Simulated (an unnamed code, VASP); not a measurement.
SiC in VASP and in the unnamed code

The input INCAR:

```
PREC = Accurate
ENCUT = 520
EDIFF = 1E-7
ISMEAR = 0
SIGMA = 0.05
LREAL = False
LASPH = True
NELM = 80
ALGO = Normal
ISIF = 2
LWAVE = False
LCHARG = False
GGA = PE
NBANDS = 11
```

The input KPOINTS:

```
regular mesh
0
Gamma
  14 14 14
```

POSCAR

```
SiC
1.0
    0.0000000000      2.1790000000      2.1790000000
    2.1790000000      0.0000000000      2.1790000000
    2.1790000000      2.1790000000      0.0000000000
Si C
1 1
Direct
    0.0000000000      0.0000000000      0.0000000000
    0.2147745247      0.3018685963      0.2599693437
```

Input for the unnamed code:

```yaml
crystal:
  lattice:
    - [0.0, 2.179, 2.179]
    - [2.179, 0.0, 2.179]
    - [2.179, 2.179, 0.0]
  atoms:
    - { symbol: Si, position: [0.0, 0.0, 0.0] }
    - { symbol: C, position: [0.2147745247, 0.3018685963, 0.2599693437] }
basis:
  ecutwfc: 500
  fft_grid_basis: typed
kpoints:
  mp_grid: { grid: [14, 14, 14] }
hamiltonian:
  xc: pbe
  pseudopotentials: { kind: paw }
scf:
  occupations: { method: gaussian, width: 0.05 }
output:
  forces: true
  stress: true
  eigenvalues: true
  bader: true
  write_density: true
  volumetric_format: npy
```

Alike in both runs: task single point; functional PBE; k mesh 14 × 14 × 14; occupations gaussian, width 0.05 eV; no spin polarisation.

|  | VASP | unnamed code |
| --- | --- | --- |
| version | VASP 6.6.1 | unnamed code |
| potentials or method | VASP PAW PBE potentials, release 64 (Si, C) | scalar-relativistic, plane waves, PAW |
| plane-wave cutoff (eV) | 520 | 500 |
| valence electrons in the cell | 8 | 8 |

The unnamed code gave:

```
gap on the k mesh at the Fermi level (eV)                     : 0.72
pressure (GPa)                                                : 6.2
traceless stress, the component that is largest in VASP (GPa) : -9.72
rms of the force components (eV/Å)                            : 1.914
```

Problem. Estimate VASP's values.

Solution. gap on the k mesh at the Fermi level (eV): 0.72; pressure (GPa): 6.1; traceless stress, the component that is largest in VASP (GPa): -9.70; rms of the force components (eV/Å): 1.913.

Atom by atom the forces differ by 0.001 eV/Å (rms over components).

How long it took:

- unnamed code: 47 s of wall time on 2 threads of an Arm Neoverse N1, started by `dft run input.yaml --threads 2 --pin off --max-ram 4096MiB --backend cpu --events-out ev --progress --plain --runs-dir out`.

Each run was timed once on a shared host, so it is rough. A run may also have computed things that aren't shown. The unnamed code was a development build.
